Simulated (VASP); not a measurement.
A run of VASP 6.6.1:

The input INCAR:

```
SYSTEM = In4GaP6
PREC = Accurate ; ENCUT = 520
EDIFF = 1E-6 ; ISMEAR = 0
SIGMA = 0.02 ; LREAL = .FALSE.
LASPH = .TRUE. ; NELM = 150
ALGO = Normal ; ISIF = 2
LWAVE = .FALSE. ; LCHARG = .FALSE.
ISPIN = 2 ; MAGMOM = 0 0 0 0 0 0 0 0 0.12 0.12 0.12
LORBIT = 11 ; GGA = PS
NBANDS = 62
```

KPOINTS

```
regular mesh
0
G
  2 2 2
  0 0 0
```

The input POSCAR:

```
In4GaP6
1.0
    0.0000000000      0.0000000000      6.8109863045
    0.0000000000      7.1857340302      0.0000000000
   -6.2230282150     -3.5928670151      0.0000000000
Ga In P
1 4 6
Direct
    0.5110038171      0.3333333073      0.3333333754
    0.5151292108      0.6666666023      0.9999999655
    0.0003746888      0.6731030399      0.6603365529
    0.0003746888      0.3205668719      0.9935637099
    0.0003746888      1.0063301297      0.3460998288
    0.8604486543      0.3333333073      0.3333333754
    0.8531542629      0.9999999125      0.6666665901
    0.8897351616      0.6666666023      0.9999999655
    0.3730621215      0.6174433967      0.6488317039
    0.3730621215      0.3647216359      1.0492232679
    0.3730621215      1.0178350090      0.3019451198
```

Potentials or basis: VASP PAW PBE potentials, release 64 (Ga_d, In_d, P).

Launch:

```sh
$ cat potpaw_PBE.64/Ga_d/POTCAR potpaw_PBE.64/In_d/POTCAR potpaw_PBE.64/P/POTCAR > POTCAR
$ mpirun -np 1 vasp_std > vasp.out
```

Hardware: 1 thread of AMD EPYC 7R13 Processor (Zen 3), on a shared host.

Q: How long does it take, and how much memory?

A: Wall time 3.3 min on 1 thread of AMD EPYC 7R13 Processor (Zen 3), on a shared host, peak memory 0.55 GiB. Counts: scf iterations 17, k points 4.
